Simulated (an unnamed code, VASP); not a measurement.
Two plane-wave programs on Zr4Cl

```
Zr Cl
1.0
    -2.56427    2.56427    4.12955
     2.56427   -2.56427    4.12955
     2.56427    2.56427   -4.12955
Zr Cl
4 1
Direct
  0.70028 0.70028 0.00000
  0.50000 0.00000 0.50000
  0.00000 0.50000 0.50000
  0.29972 0.29972 0.00000
  0.00000 0.00000 0.00000
```

Change from the starting cell: species swapped into the PbF4 type (I4/mmm, No. 139).

Alike in both runs: functional PBE; k mesh 6 × 6 × 6; occupations gaussian, width 0.1 eV; no spin polarisation.

The unnamed code relaxed the structure, and its values are those at the end. VASP's run is a single point on that final structure, the one shown.

```csv
,VASP,unnamed code
version,VASP 6.6.1,unnamed code
potentials or method,"VASP PAW PBE potentials, release 64 (Zr_sv, Cl)","scalar-relativistic, plane waves, PAW"
plane-wave cutoff (eV),520,420
valence electrons in the cell,55,55
```

The unnamed code gave:

* gap on the k mesh at the Fermi level (eV): none
* pressure (GPa): 0.0
* rms of the force components (eV/Å): 0.000

What did VASP give for the same quantities?

gap on the k mesh at the Fermi level (eV): none; pressure (GPa): 0.2; rms of the force components (eV/Å): 0.011.

A gap of «none» marks a metal or a gap that the smearing closes. The functional is the same, so the differences come from potentials, cutoffs and numerics.

Time and hardware:

- unnamed code: 31 s of wall time on 1 thread of an Intel Xeon Platinum 8488C (Sapphire Rapids), started by `dft run input.yaml --threads 1 --pin off --max-ram 2560MiB --backend cpu --events-out ev --progress --plain --runs-dir out`.

Each time is that of a single run on a shared host, so it is rough. The unnamed code's time covers its whole relaxation, of 8 steps. The unnamed code was a development build. These times show the scale of the cost.
